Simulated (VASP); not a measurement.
# Mg3ZrN (R-3m) in VASP: single point with PBE

Aim: the single point of Mg3ZrN with PBE.

Program: VASP 6.6.1. These are calculated values, not measurements. Logs are shortened: lines on timing, memory, paths and dates and some standing lists are left out, and cuts for length are marked.

**1. The cell of the first run**

Symmetry: R-3m, No. 166, trigonal system. Conventional cell: a = 5.177 Å, b = 5.177 Å, c = 16.083 Å, α = 90.00°, β = 90.00°, γ = 120.00°. Within 3.4 Å of Mg (site symmetry 2/m) lie 4 Mg at 2.59 Å and 2 N at 2.59 Å and 2 Zr at 3.07 Å. Zr (site symmetry -3m) has 6 Mg at 3.07 Å and 6 N at 4.01 Å within 4.1 Å. Within 3.4 Å of N (site symmetry -3m) lie 6 Mg at 2.59 Å.

The cell was generated, and may not be a known phase.

**2. Single point, PBE**

INCAR reads:

```
SYSTEM = Mg3ZrN
ALGO = Normal ; EDIFF = 1E-6
ENCUT = 600 ; GGA = PE
GGA_COMPAT = .False. ; ISIF = 2
ISMEAR = 0 ; LASPH = .True.
LCHARG = .False. ; LREAL = .False.
LWAVE = .False. ; NBANDS = 20
NELM = 120 ; PREC = Accurate
SIGMA = 0.2
```

KPOINTS reads:

```
k-points
0
Gamma
  4 4 4
  0 0 0
```

POSCAR reads:

```
Mg3ZrN
1.0
    2.5885079967      1.4944757887      5.3611063484
   -2.5885079967      1.4944757887      5.3611063484
    0.0000000000     -2.9889515773      5.3611063484
Mg Zr N
3 1 1
Direct
    0.0000000000      0.0000000000      0.5000000000
    0.5000000000      0.0000000000      0.0000000000
    0.0000000000      0.5000000000      0.0000000000
    0.0000000000      0.0000000000      0.0000000000
    0.5000000000      0.5000000000      0.5000000000
```

Potentials or basis: VASP PAW PBE potentials, release 64 (Mg, Zr_sv, N).

Run with:

```bash
cat potpaw_PBE.64/Mg/POTCAR potpaw_PBE.64/Zr_sv/POTCAR potpaw_PBE.64/N/POTCAR > POTCAR
mpirun -np 1 vasp_std > vasp.out
```

OUTCAR:

```text
SYSTEM = Mg3ZrN
   EDIFF = 1E-6
   ENCUT = 600
   GGA = PE
   ISIF = 2
   ISMEAR = 0
   LASPH = .True.
   LREAL = .False.
   NELM = 120
   PREC = Accurate

 ion  position               nearest neighbor table
   1  0.000  0.000  0.500-   2 2.59   3 2.59   3 2.59   2 2.59   5 2.59   5 2.59   4 3.07   4 3.07

   2  0.500  0.000  0.000-   1 2.59   5 2.59   5 2.59   1 2.59   3 2.59   3 2.59   4 3.07   4 3.07

   3  0.000  0.500  0.000-   1 2.59   5 2.59   1 2.59   5 2.59   2 2.59   2 2.59   4 3.07   4 3.07

   4  0.000  0.000  0.000-   1 3.07   1 3.07   3 3.07   2 3.07   3 3.07   2 3.07
   5  0.500  0.500  0.500-   2 2.59   3 2.59   2 2.59   3 2.59   1 2.59   1 2.59

  LATTYP: Found a trigonal (rhomboedric) cell.
 ALAT       =     6.1380202680
 COS(alpha) =     0.6443094055

  Lattice vectors:

 A1 = (   2.5885079967,   1.4944757887,   5.3611063484)
 A2 = (  -2.5885079967,   1.4944757887,   5.3611063484)
 A3 = (   0.0000000000,  -2.9889515773,   5.3611063484)

Analysis of symmetry for initial positions (statically):
=====================================================================
 Subroutine PRICEL returns:
 Original cell was already a primitive cell.

 Routine SETGRP: Setting up the symmetry group for a
 trigonal (rhombohedral) supercell.

 Subroutine GETGRP returns: Found 12 space group operations
 (whereof 12 operations were pure point group operations)
 out of a pool of 12 trial point group operations.

The static configuration has the point symmetry D_3d.

Analysis of symmetry for dynamics (positions and initial velocities):
=====================================================================
 Subroutine PRICEL returns:
 Original cell was already a primitive cell.

 Routine SETGRP: Setting up the symmetry group for a
 trigonal (rhombohedral) supercell.

 Subroutine GETGRP returns: Found 12 space group operations
 (whereof 12 operations were pure point group operations)
 out of a pool of 12 trial point group operations.

The dynamic configuration has the point symmetry D_3d.

 Subroutine INISYM returns: Found 12 space group operations
 (whereof 12 operations are pure point group operations),
 and found     1 'primitive' translations

----------------------------------------------------------------------------------------

                                     Primitive cell

  volume of cell :     124.4354

  direct lattice vectors                    reciprocal lattice vectors
     2.588507997  1.494475789  5.361106348     0.193161466  0.111521825  0.062176221
    -2.588507997  1.494475789  5.361106348    -0.193161466  0.111521825  0.062176221
     0.000000000 -2.988951577  5.361106348     0.000000000 -0.223043649  0.062176221

  length of vectors
     6.138020268  6.138020268  6.138020268     0.231547731  0.231547731  0.231547731

  position of ions in fractional coordinates (direct lattice)
     0.000000000  0.000000000  0.500000000
     0.500000000  0.000000000  0.000000000
     0.000000000  0.500000000  0.000000000
     0.000000000  0.000000000  0.000000000
     0.500000000  0.500000000  0.500000000

  ion indices of the primitive-cell ions
   primitive index   ion index
                 1           1
                 2           2
                 3           3
                 4           4
                 5           5

----------------------------------------------------------------------------------------

 KPOINTS: k-points

Automatic generation of k-mesh.
 Grid dimensions read from file:
 generate k-points for:    4    4    4

 Generating k-lattice:

  Cartesian coordinates                     Fractional coordinates (reciprocal lattice)
     0.048290367  0.027880456  0.015544055     0.250000000  0.000000000  0.000000000
    -0.048290367  0.027880456  0.015544055     0.000000000  0.250000000  0.000000000
     0.000000000 -0.055760912  0.015544055     0.000000000  0.000000000  0.250000000

  Length of vectors
     0.057886933  0.057886933  0.057886933

  Shift w.r.t. Gamma in fractional coordinates (k-lattice)
     0.000000000  0.000000000  0.000000000

 Subroutine IBZKPT returns following result:
 ===========================================

 Found     13 irreducible k-points:

 Following reciprocal coordinates:
            Coordinates               Weight
  0.000000  0.000000  0.000000      1.000000
  0.250000  0.000000  0.000000      6.000000
  0.500000  0.000000  0.000000      3.000000
  0.250000  0.250000  0.000000      6.000000
  0.500000  0.250000  0.000000     12.000000
 -0.250000  0.250000  0.000000      6.000000
  0.500000  0.500000  0.000000      3.000000
  0.250000  0.250000  0.250000      2.000000
  0.500000  0.250000  0.250000      6.000000
 -0.250000  0.250000  0.250000      6.000000
  0.500000  0.500000  0.250000      6.000000
 -0.250000  0.500000  0.250000      6.000000
  0.500000  0.500000  0.500000      1.000000
   k-points           NKPTS =     13   k-points in BZ     NKDIM =     13   number of bands    NBANDS=     20
   number of dos      NEDOS =    301   number of ions     NIONS =      5
   total plane-waves  NPLWV = 125000
   dimension x,y,z NGX =    50 NGY =   50 NGZ =   50
   dimension x,y,z NGXF=   100 NGYF=  100 NGZF=  100
   ions per type =               3   1   1
   NGX,Y,Z   is equivalent  to a cutoff of  13.54, 13.54, 13.54 a.u.
   NGXF,Y,Z  is equivalent  to a cutoff of  27.08, 27.08, 27.08 a.u.
 SYSTEM =  Mg3ZrN
   PREC   = accura    normal or accurate (medium, high low for compatibility)
   ISTART =      0    job   : 0-new  1-cont  2-samecut
   ICHARG =      2    charge: 1-file 2-atom 10-const
   ISPIN  =      1    spin polarized calculation?
   LNONCOLLINEAR =      F non collinear calculations
   LSORBIT =      F    spin-orbit coupling
   LASPH  =      T    aspherical Exc in radial PAW
   ENCUT  =  600.0 eV  44.10 Ry    6.64 a.u.  12.26 12.26 12.26*2*pi/ulx,y,z
   NELM   =    120;   NELMIN=  2; NELMDL= -5     # of ELM steps
   EDIFF  = 0.1E-05   stopping-criterion for ELM
   LREAL  =      F    real-space projection
   EDIFFG = 0.1E-04   stopping-criterion for IOM
   NSW    =      0    number of steps for IOM
   IBRION =     -1    ionic relax: 0-MD 1-quasi-New 2-CG
   NFREE  =      0    steps in history (QN), initial steepest desc. (CG)
   ISIF   =      2    stress and relaxation
   ISYM   =      2    0-nonsym 1-usesym 2-fastsym
   POTIM  = 0.5000    time-step for ionic-motion
   TEBEG  =    0.0;   TEEND  =   0.0 temperature during run
   PSTRESS=    0.0 pullay stress
   NELECT =      23.0000    total number of electrons
   NUPDOWN=      -1.0000    fix difference up-down
   EMIN   =  10.00;   EMAX   =-10.00  energy-range for DOS
   EFERMI =   0.00;   METHOD = LEGACY
   ISMEAR =     0;   SIGMA  =   0.20  broadening in eV -4-tet -1-fermi 0-gaus
   EFERMI_NEDOS =   21; number of points for ismear=-14 and -15
   IALGO  =     38    algorithm
   IMIX   =      4    mixing-type and parameters
     AMIX     =   0.40;   BMIX     =  1.00
     AMIX_MAG =   1.60;   BMIX_MAG =  1.00
  volume/ion in A,a.u.               =      24.89       167.95
  Fermi-wavevector in a.u.,A,eV,Ry     =   0.932544  1.762253 11.832152  0.869639
  Thomas-Fermi vector in A             =   2.059153
   LORBIT       =      0    0 simple, 1 ext, 2 COOP (PROOUT), +10 PAW based schemes
   GGA     = PE    functional components
   LHFCALC =     F    Hartree Fock is set to
   AEXX    =    0.0000 exact exchange contribution
   IVDW    =     0    specifies the selected vdW correction
   LEPSILON=     F    determine dielectric tensor
   LRPA    =     F    only Hartree local field effects (RPA)
 non-spin polarized calculation
 Gauss-broadening in eV      SIGMA  =   0.20
  energy-cutoff  :      600.00
  volume of cell :      124.44
 maximum number of plane-waves:      4216
 NGX is ok and might be reduce to    50

 number of electron      23.0000000 magnetization

 Free energy of the ion-electron system (eV)
  ---------------------------------------------------
  ext. energy  EPLUGINS =         0.00000000
  ---------------------------------------------------
  free energy    TOTEN  =       -14.62602036 eV

  energy without entropy =      -14.45033669  energy(sigma->0) =      -14.53817852

 E-fermi :   2.4283     XC(G=0):  -8.3204

 val. band max:        2.3979841935   @ k =  -0.2500   0.2500   0.2500
 cond. band min:       2.4364979044   @ k =   0.2500   0.0000   0.0000
 fundamental gap:      0.0385137110
 Fermi energy:         2.4282885680

 k-point     1 :       0.0000    0.0000    0.0000
  band No.  band energies     occupation
      1     -47.4525      2.00000
      2     -25.5730      2.00000
      3     -25.5730      2.00000
      4     -25.2114      2.00000
      5     -10.0769      2.00000
      6      -2.3470      2.00000
[... 12 lines left out ...]
     19       6.8042      0.00000
     20       7.0957      0.00000

 k-point     2 :       0.2500    0.0000    0.0000
  band No.  band energies     occupation
      1     -47.4525      2.00000
      2     -25.5742      2.00000
      3     -25.5733      2.00000
      4     -25.2115      2.00000
      5     -10.0326      2.00000
      6      -2.4869      2.00000
[... 12 lines left out ...]
     19       6.0120      0.00000
     20       7.5686      0.00000

 k-point     3 :       0.5000    0.0000    0.0000
  band No.  band energies     occupation
      1     -47.4525      2.00000
      2     -25.5754      2.00000
      3     -25.5736      2.00000
      4     -25.2117      2.00000
      5      -9.9873      2.00000
      6      -2.6054      2.00000
[... 12 lines left out ...]
     19       5.2752      0.00000
     20       7.4579      0.00000

 k-point     4 :       0.2500    0.2500    0.0000
  band No.  band energies     occupation
      1     -47.4525      2.00000
      2     -25.5742      2.00000
      3     -25.5735      2.00000
      4     -25.2118      2.00000
      5     -10.0316      2.00000
      6      -2.3494      2.00000
[... 176 lines left out ...]
 k-point    12 :      -0.2500    0.5000    0.2500
  band No.  band energies     occupation
      1     -47.4524      2.00000
      2     -25.5750      2.00000
      3     -25.5742      2.00000
      4     -25.2122      2.00000
      5      -9.9871      2.00000
      6      -1.9650      2.00000
[... 12 lines left out ...]
     19       6.2607      0.00000
     20       7.7596      0.00000

 k-point    13 :       0.5000    0.5000    0.5000
  band No.  band energies     occupation
      1     -47.4525      2.00000
      2     -25.5733      2.00000
      3     -25.5733      2.00000
      4     -25.2131      2.00000
      5     -10.0619      2.00000
      6      -1.4600      2.00000
[... 12 lines left out ...]
     19       7.5705      0.00000
     20       8.6417      0.00000

------------------------ aborting loop because EDIFF is reached ----------------------------------------

  FORCE on cell =-STRESS in cart. coord.  units (eV):
  Direction    XX          YY          ZZ          XY          YZ          ZX
  --------------------------------------------------------------------------------------
  -------------------------------------------------------------------------------------
  Total       -0.1420150     -0.1420150     -0.0018107      0.0000000     -0.0000000      0.0000000
  in kB       -1.8285244     -1.8285244     -0.0233139      0.0000000     -0.0000000      0.0000000
  external PRESSURE =      -1.2267876 kB  Pullay stress =       0.0000000 kB

 VOLUME and BASIS-vectors are now :
 -----------------------------------------------------------------------------
  energy-cutoff  :      600.00
  volume of cell :      124.44
      direct lattice vectors                 reciprocal lattice vectors
     2.588507997  1.494475789  5.361106348     0.193161466  0.111521825  0.062176221
    -2.588507997  1.494475789  5.361106348    -0.193161466  0.111521825  0.062176221
     0.000000000 -2.988951577  5.361106348     0.000000000 -0.223043649  0.062176221

 POSITION                                       TOTAL-FORCE (eV/Angst)
 -----------------------------------------------------------------------------------
      0.00000     -1.49448      2.68055        -0.000000      0.000000      0.000000
      1.29425      0.74724      2.68055         0.000000      0.000000     -0.000000
     -1.29425      0.74724      2.68055         0.000000     -0.000000     -0.000000
      0.00000      0.00000      0.00000        -0.000000      0.000000      0.000000
      0.00000      0.00000      8.04166        -0.000000      0.000000      0.000000
 -----------------------------------------------------------------------------------
    total drift:                               -0.000000     -0.000000     -0.000000

  FREE ENERGIE OF THE ION-ELECTRON SYSTEM (eV)
  ---------------------------------------------------
  free  energy   TOTEN  =       -14.6260203573 eV

  energy  without entropy=      -14.4503366867  energy(sigma->0) =      -14.53817852
```

It took 79 s on 1 thread of Intel Xeon 8481C, shared host; peak memory 0.37 GiB.

Results:

| Item | Value |
| --- | --- |
| Free energy | -14.6260 eV |
| Pressure | -0.1 GPa |
| Band gap on the k mesh | zero (an odd number of electrons rules out a gap without spin polarisation) |

Stress tensor (GPa, compression positive):
```
-0.18  0.00  0.00
 0.00 -0.18  0.00
 0.00  0.00  0.00
```

Levels at points of the mesh, in eV from the Fermi level:
| k point | band 8 | band 9 | band 10 | band 11 | band 12 | band 13 | band 14 | band 15 |
| --- | --- | --- | --- | --- | --- | --- | --- | --- |
| (0.00, 0.00, 0.00) | -2.34 | -1.75 | -0.57 | -0.35 | -0.35 | 0.05 | 0.45 | 0.45 |
| (0.50, 0.00, 0.00) | -2.30 | -1.79 | -0.59 | -0.30 | 0.24 | 0.31 | 0.84 | 1.06 |
| (0.50, 0.50, 0.00) | -2.70 | -1.65 | -1.35 | -0.11 | 0.07 | 0.07 | 0.94 | 1.07 |
| (0.50, 0.50, 0.50) | -2.47 | -2.47 | -1.32 | 0.15 | 0.15 | 0.23 | 0.82 | 0.82 |

Caveat: the k points lie up to 0.36 Å⁻¹ apart, too coarse for converged energies and pressures of a metal.

The gap in the log of VASP goes by the Fermi energy; the results here count the filled bands.